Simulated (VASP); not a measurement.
# PtRh in VASP: single point with PBE

Aim: the single point of PtRh with PBE.

Everything below comes from runs of VASP 6.6.1. Logs are shortened: lines on timing, memory, paths and dates and some standing lists are left out, and cuts for length are marked.

## 1. The cell of the first run

The cell holds a slab with vacuum, 6 atoms: a = 2.741 Å, b = 2.741 Å, c = 26.191 Å, α = 90.00°, β = 90.00°, γ = 120.00°.

## 2. Single point, PBE

Input file INCAR:

```
PREC = Accurate
ENCUT = 400
EDIFF = 1E-6
ISMEAR = -1
SIGMA = 0.05
LREAL = F
LASPH = T
NELM = 120
ALGO = Normal
ISIF = 2
LWAVE = F
LCHARG = F
LDIPOL = T
IDIPOL = 3
DIPOL = 0.5 0.5 0.500
GGA = PE
NBANDS = 46
GGA_COMPAT = F
NELMDL = -8
```

Input file KPOINTS:

```
regular mesh
0
Gamma
  11 11 1
```

Input file POSCAR:

```
PtRh
1.0
    2.7405213140      0.0000000000      0.0000000000
   -1.3702606570      2.3733610775      0.0000000000
    0.0000000000      0.0000000000     26.1906000508
Rh Pt
3 3
Direct
    0.3333333333      0.6666666667      0.2863622821
    0.0000000000      0.0000000000      0.4572724564
    0.6666666666      0.3333333333      0.6281826307
    0.6666666667      0.3333333333      0.3718173693
    0.3333333333      0.6666666667      0.5427275436
    0.0000000000      0.0000000000      0.7136377179
```

Potentials or basis: VASP PAW PBE potentials, release 64 (Rh_pv, Pt).

Launch:

```sh
cat potpaw_PBE.64/Rh_pv/POTCAR potpaw_PBE.64/Pt/POTCAR > POTCAR
mpirun -np 1 vasp_std > vasp.out
```

OUTCAR:

```text
PREC = Accurate
   ENCUT = 400
   EDIFF = 1E-6
   ISMEAR = -1
   LREAL = F
   LASPH = T
   NELM = 120
   ISIF = 2
   GGA = PE
   NELMDL = -8

 ion  position               nearest neighbor table
   1  0.333  0.667  0.286-   4 2.74   4 2.74   4 2.74
   2  0.000  0.000  0.457-   4 2.74   4 2.74   4 2.74   5 2.74   5 2.74   5 2.74
   3  0.667  0.333  0.628-   5 2.74   5 2.74   5 2.74   6 2.74   6 2.74   6 2.74
   4  0.667  0.333  0.372-   2 2.74   2 2.74   2 2.74   1 2.74   1 2.74   1 2.74
   5  0.333  0.667  0.543-   3 2.74   3 2.74   3 2.74   2 2.74   2 2.74   2 2.74
   6  0.000  0.000  0.714-   3 2.74   3 2.74   3 2.74

  LATTYP: Found a hexagonal cell.
 ALAT       =     2.7405213140
 C/A-ratio  =     9.5567948759

  Lattice vectors:

 A1 = (   2.7405213140,   0.0000000000,   0.0000000000)
 A2 = (  -1.3702606570,   2.3733610775,   0.0000000000)
 A3 = (   0.0000000000,   0.0000000000,  26.1906000508)

Analysis of symmetry for initial positions (statically):
=====================================================================
 Subroutine PRICEL returns:
 Original cell was already a primitive cell.

 Routine SETGRP: Setting up the symmetry group for a
 hexagonal supercell.

 Subroutine GETGRP returns: Found  6 space group operations
 (whereof  6 operations were pure point group operations)
 out of a pool of 24 trial point group operations.

The static configuration has the point symmetry C_3v.

Analysis of symmetry for dynamics (positions and initial velocities):
=====================================================================
 Subroutine PRICEL returns:
 Original cell was already a primitive cell.

 Routine SETGRP: Setting up the symmetry group for a
 hexagonal supercell.

 Subroutine GETGRP returns: Found  6 space group operations
 (whereof  6 operations were pure point group operations)
 out of a pool of 24 trial point group operations.

The dynamic configuration has the point symmetry C_3v.

 Subroutine INISYM returns: Found  6 space group operations
 (whereof  6 operations are pure point group operations),
 and found     1 'primitive' translations

----------------------------------------------------------------------------------------

                                     Primitive cell

  volume of cell :     170.3501

  direct lattice vectors                    reciprocal lattice vectors
     2.740521314  0.000000000  0.000000000     0.364894079  0.210671695  0.000000000
    -1.370260657  2.373361077  0.000000000     0.000000000  0.421343389  0.000000000
     0.000000000  0.000000000 26.190600051     0.000000000  0.000000000  0.038181638

  length of vectors
     2.740521314  2.740521314 26.190600051     0.421343389  0.421343389  0.038181638

  position of ions in fractional coordinates (direct lattice)
     0.333333333  0.666666667  0.286362282
     0.000000000  0.000000000  0.457272456
     0.666666667  0.333333333  0.628182631
     0.666666667  0.333333333  0.371817369
     0.333333333  0.666666667  0.542727544
     0.000000000  0.000000000  0.713637718

  ion indices of the primitive-cell ions
   primitive index   ion index
                 1           1
                 2           2
                 3           3
                 4           4
                 5           5
                 6           6

----------------------------------------------------------------------------------------

 KPOINTS: regular mesh

Automatic generation of k-mesh.
 Grid dimensions read from file:
 generate k-points for:   11   11    1

 Generating k-lattice:

  Cartesian coordinates                     Fractional coordinates (reciprocal lattice)
     0.033172189  0.019151972  0.000000000     0.090909091  0.000000000  0.000000000
     0.000000000  0.038303944  0.000000000     0.000000000  0.090909091  0.000000000
     0.000000000  0.000000000  0.038181638     0.000000000  0.000000000  1.000000000

  Length of vectors
     0.038303944  0.038303944  0.038181638

  Shift w.r.t. Gamma in fractional coordinates (k-lattice)
     0.000000000  0.000000000  0.000000000

 Subroutine IBZKPT returns following result:
 ===========================================

 Found     16 irreducible k-points:

 Following reciprocal coordinates:
            Coordinates               Weight
  0.000000  0.000000  0.000000      1.000000
  0.090909  0.000000  0.000000      6.000000
  0.181818  0.000000  0.000000      6.000000
  0.272727  0.000000  0.000000      6.000000
  0.363636 -0.000000  0.000000      6.000000
  0.454545  0.000000  0.000000      6.000000
[... 8 lines left out ...]
  0.272727  0.272727  0.000000      6.000000
  0.363636  0.272727  0.000000      6.000000
   k-points           NKPTS =     16   k-points in BZ     NKDIM =     16   number of bands    NBANDS=     46
   number of dos      NEDOS =    301   number of ions     NIONS =      6
   total plane-waves  NPLWV =  58320
   dimension x,y,z NGX =    18 NGY =   18 NGZ =  180
   dimension x,y,z NGXF=    36 NGYF=   36 NGZF=  360
   ions per type =               3   3
   NGX,Y,Z   is equivalent  to a cutoff of  10.92, 10.92, 11.43 a.u.
   NGXF,Y,Z  is equivalent  to a cutoff of  21.84, 21.84, 22.85 a.u.
 SYSTEM =  unknown system
   PREC   = accura    normal or accurate (medium, high low for compatibility)
   ISTART =      0    job   : 0-new  1-cont  2-samecut
   ICHARG =      2    charge: 1-file 2-atom 10-const
   ISPIN  =      1    spin polarized calculation?
   LNONCOLLINEAR =      F non collinear calculations
   LSORBIT =      F    spin-orbit coupling
   LASPH  =      T    aspherical Exc in radial PAW
   ENCUT  =  400.0 eV  29.40 Ry    5.42 a.u.   4.47  4.47 42.71*2*pi/ulx,y,z
   NELM   =    120;   NELMIN=  2; NELMDL= -8     # of ELM steps
   EDIFF  = 0.1E-05   stopping-criterion for ELM
   LREAL  =      F    real-space projection
   EDIFFG = 0.1E-04   stopping-criterion for IOM
   NSW    =      0    number of steps for IOM
   IBRION =     -1    ionic relax: 0-MD 1-quasi-New 2-CG
   NFREE  =      0    steps in history (QN), initial steepest desc. (CG)
   ISIF   =      2    stress and relaxation
   ISYM   =      2    0-nonsym 1-usesym 2-fastsym
   POTIM  = 0.5000    time-step for ionic-motion
   TEBEG  =    0.0;   TEEND  =   0.0 temperature during run
   PSTRESS=    0.0 pullay stress
   NELECT =      75.0000    total number of electrons
   NUPDOWN=      -1.0000    fix difference up-down
   EMIN   =  10.00;   EMAX   =-10.00  energy-range for DOS
   EFERMI =   0.00;   METHOD = LEGACY
   ISMEAR =    -1;   SIGMA  =   0.05  broadening in eV -4-tet -1-fermi 0-gaus
   EFERMI_NEDOS =   21; number of points for ismear=-14 and -15
   IALGO  =     38    algorithm
   IMIX   =      4    mixing-type and parameters
     AMIX     =   0.40;   BMIX     =  1.00
     AMIX_MAG =   1.60;   BMIX_MAG =  1.00
  volume/ion in A,a.u.               =      28.39       191.60
  Fermi-wavevector in a.u.,A,eV,Ry     =   1.245416  2.353495 21.103466  1.551061
  Thomas-Fermi vector in A             =   2.379639
   LORBIT       =      0    0 simple, 1 ext, 2 COOP (PROOUT), +10 PAW based schemes
   GGA     = PE    functional components
   LHFCALC =     F    Hartree Fock is set to
   AEXX    =    0.0000 exact exchange contribution
   IVDW    =     0    specifies the selected vdW correction
   LEPSILON=     F    determine dielectric tensor
   LRPA    =     F    only Hartree local field effects (RPA)
 non-spin polarized calculation
  energy-cutoff  :      400.00
  volume of cell :      170.35
 maximum number of plane-waves:      3163
 NGX is ok and might be reduce to    18
   NGX =  9   NGY =  9   NGZ = 85

 dipolmoment           0.000000      0.000000     -0.000559 electrons x Angstroem

 number of electron      74.9999979 magnetization

 dipolmoment           0.000000      0.000000      0.011126 electrons x Angstroem

 Free energy of the ion-electron system (eV)
  ---------------------------------------------------
  ext. energy  EPLUGINS =         0.00000000
  ---------------------------------------------------
  free energy    TOTEN  =       -38.66324152 eV

  energy without entropy =      -38.55205700  energy(sigma->0) =      -38.60764926

 E-fermi :   3.2691     XC(G=0):  -7.6998

 val. band max:        3.2621423925   @ k =   0.2727   0.2727   0.0000
 cond. band min:       3.2712829252   @ k =   0.3636  -0.0000   0.0000
 fundamental gap:      0.0091405326
 Fermi energy:         3.2691384751

 k-point     1 :       0.0000    0.0000    0.0000
  band No.  band energies     occupation
      1     -43.3415      2.00000
      2     -43.2866      2.00000
      3     -43.0752      2.00000
      4     -43.0752      2.00000
      5     -43.0453      2.00000
      6     -43.0453      2.00000
[... 38 lines left out ...]
     45       3.5072      0.01696
     46       3.9086      0.00001

 k-point     2 :       0.0909    0.0000    0.0000
  band No.  band energies     occupation
      1     -43.3364      2.00000
      2     -43.2815      2.00000
      3     -43.1123      2.00000
      4     -43.0841      2.00000
      5     -43.0825      2.00000
      6     -43.0542      2.00000
[... 38 lines left out ...]
     45       4.6315      0.00000
     46       5.2704      0.00000

 k-point     3 :       0.1818    0.0000    0.0000
  band No.  band energies     occupation
      1     -43.3228      2.00000
      2     -43.2680      2.00000
      3     -43.2116      2.00000
      4     -43.1817      2.00000
      5     -43.1079      2.00000
      6     -43.0780      2.00000
[... 626 lines left out ...]
     45      10.1067      0.00000
     46      10.4912      0.00000

 k-point    16 :       0.3636    0.2727    0.0000
  band No.  band energies     occupation
      1     -43.4382      2.00000
      2     -43.4084      2.00000
      3     -43.3496      2.00000
      4     -43.3198      2.00000
      5     -43.2705      2.00000
      6     -43.2158      2.00000
[... 38 lines left out ...]
     45       9.7520      0.00000
     46      10.4297      0.00000

------------------------ aborting loop because EDIFF is reached ----------------------------------------

 vacuum level on the upper side and lower side of the slab       (xc-potential included)         0.142        -0.160

  FORCE on cell =-STRESS in cart. coord.  units (eV):
  Direction    XX          YY          ZZ          XY          YZ          ZX
  --------------------------------------------------------------------------------------
  -------------------------------------------------------------------------------------
  Total       -0.9616496     -0.9616496      0.9607112      0.0000000      0.0000000      0.0000000
  in kB       -9.0445088     -9.0445088      9.0356826      0.0000000      0.0000000      0.0000000
  external PRESSURE =      -3.0177783 kB  Pullay stress =       0.0000000 kB

 VOLUME and BASIS-vectors are now :
 -----------------------------------------------------------------------------
  energy-cutoff  :      400.00
  volume of cell :      170.35
      direct lattice vectors                 reciprocal lattice vectors
     2.740521314  0.000000000  0.000000000     0.364894079  0.210671695  0.000000000
    -1.370260657  2.373361077  0.000000000     0.000000000  0.421343389  0.000000000
     0.000000000  0.000000000 26.190600051     0.000000000  0.000000000  0.038181638

 POSITION                                       TOTAL-FORCE (eV/Angst)
 -----------------------------------------------------------------------------------
     -0.00000      1.58224      7.50000         0.000000      0.000000     -0.023550
      0.00000      0.00000     11.97624         0.000000      0.000000     -0.136418
      1.37026      0.79112     16.45248         0.000000      0.000000     -0.180916
      1.37026      0.79112      9.73812        -0.000000      0.000000     -0.037148
     -0.00000      1.58224     14.21436        -0.000000      0.000000      0.123465
      0.00000      0.00000     18.69060        -0.000000      0.000000      0.254567
 -----------------------------------------------------------------------------------
    total drift:                                0.000000      0.000000     -0.001744

  FREE ENERGIE OF THE ION-ELECTRON SYSTEM (eV)
  ---------------------------------------------------
  free  energy   TOTEN  =       -38.6632415219 eV

  energy  without entropy=      -38.5520569957  energy(sigma->0) =      -38.60764926

 vacuum level on the upper side and lower side of the slab         8.742         8.430
```

Wall time 5.2 min (1 thread of Intel Xeon (Emerald Rapids), shared host); peak memory 0.26 GiB.

What came out:

| Property | Result |
| --- | --- |
| Free energy | -38.6632 eV |
| Largest force | 0.255 eV/Å |
| Band gap on the k mesh | zero (an odd number of electrons rules out a gap without spin polarisation) |

Forces on the atoms (eV/Å):
```
Rh   0.000  0.000 -0.024
Rh   0.000  0.000 -0.136
Rh   0.000  0.000 -0.181
Pt   0.000  0.000 -0.037
Pt   0.000  0.000  0.123
Pt   0.000  0.000  0.255
```

Levels at points of the mesh, in eV from the Fermi level:
```tsv
k point	band 35	band 36	band 37	band 38	band 39	band 40
(0.00, 0.00, 0.00)	-1.35	-1.35	-1.04	-1.04	-0.48	-0.48
```

Caveat: spin-orbit coupling is left out, which moves the levels of the heavy elements.
